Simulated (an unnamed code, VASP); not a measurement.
**AlGa3N4 in VASP and in the unnamed code**

```
Al Ga N
1.0
     4.42777   -0.06667   -0.06667
    -0.06667    4.42777   -0.06667
    -0.06667   -0.06667    4.42777
Al Ga N
1 3 4
Direct
  0.00000 0.00000 0.00000
  0.50000 0.50000 0.00000
  0.50000 0.00000 0.50000
  0.00000 0.50000 0.50000
  0.75481 0.75481 0.24519
  0.75481 0.24519 0.75481
  0.24519 0.75481 0.75481
  0.24519 0.24519 0.24519
```

Alike in both runs: task single point; functional LDA; k mesh 6 × 6 × 6; occupations gaussian, width 0.05 eV; no spin polarisation.

|  | VASP | unnamed code |
| --- | --- | --- |
| version | VASP 6.6.1 | unnamed code |
| potentials or method | VASP PAW LDA potentials, release 64 (Al, Ga_d, N_h) | scalar-relativistic, plane waves, PAW |
| plane-wave cutoff (eV) | 1330 | 520 |
| valence electrons in the cell | 62 | 62 |

The unnamed code gave:

```
gap on the k mesh at the Fermi level (eV)                     : 2.40
least direct gap on the mesh (eV)                             : 2.40
pressure (GPa)                                                : 0.6
traceless stress, the component that is largest in VASP (GPa) : 6.72
rms of the force components (eV/Å)                            : 0.340
```

Problem. Which values does VASP return?

Solution. gap on the k mesh at the Fermi level (eV): 2.41; least direct gap on the mesh (eV): 2.41; pressure (GPa): 1.6; traceless stress, the component that is largest in VASP (GPa): 6.82; rms of the force components (eV/Å): 0.352.

The unnamed code warns that its potentials were made for another functional, while VASP's fit it. LDA's correlation is that of Perdew and Zunger in VASP and of Perdew and Wang (1992) in the unnamed code. Atom by atom the forces differ by 0.016 eV/Å (rms over components).

Time and hardware:

|  | VASP | unnamed code |
| --- | --- | --- |
| wall time | not given | 7 s |
| run on | 1 core | 2 threads |
| processor | Intel Xeon 6975P-C (Granite Rapids) | Arm Neoverse V2 |
| launch command | `mpirun -np 1 vasp_std > vasp.out` | `dft run input.yaml --threads 2 --pin off --max-ram 4096MiB --backend cpu --events-out ev --progress --plain --runs-dir out` |

Each run was timed once on a host shared with other jobs, which can slow it. A time includes anything else that the run computed. The unnamed code was a development build. These times show the scale of the cost.
